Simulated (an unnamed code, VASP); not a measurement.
**Sn: VASP beside the unnamed code**

```
Sn
1.0
    -2.80783    2.80783    1.59930
     2.80783   -2.80783    1.59930
     2.80783    2.80783   -1.59930
Sn
2
Direct
  0.75000 0.25000 0.50000
  0.00000 0.00000 0.00000
```

Change from the starting cell: strain -0.0450 x Voigt [1, 1, 0, 0, 0, 0], atoms carried along.

Alike in both runs: task single point; functional PBEsol; k mesh 16 × 16 × 16; occupations gaussian, width 0.15 eV; no spin polarisation.

|  | VASP | unnamed code |
| --- | --- | --- |
| version | VASP 6.6.1 | unnamed code |
| potentials or method | VASP PAW PBE potentials, release 64 (Sn_d) | scalar-relativistic, plane waves, PAW |
| plane-wave cutoff (eV) | 520 | 420 |
| valence electrons in the cell | 28 | 28 |

|  | VASP | unnamed code | unnamed code less VASP |
| --- | --- | --- | --- |
| gap on the k mesh at the Fermi level (eV) | none | none | - |
| pressure (GPa) | 4.4 | 4.4 | +0.02 |
| traceless stress, the component that is largest in VASP (GPa) | -2.77 | -2.76 | +0.009 |

VASP's potentials were made for PBE, not for PBEsol. A gap of «none» marks a metal or a gap that the smearing closes.

Run times:

- unnamed code: 16 s of wall time on 1 thread of an Intel Xeon Platinum 8488C (Sapphire Rapids), started by `dft run input.yaml --threads 1 --pin off --max-ram 2560MiB --backend cpu --events-out ev --progress --plain --runs-dir out`.

Each run was timed once on a host shared with other jobs, which can slow it. A run may also have computed things that aren't shown. The unnamed code was a development build.
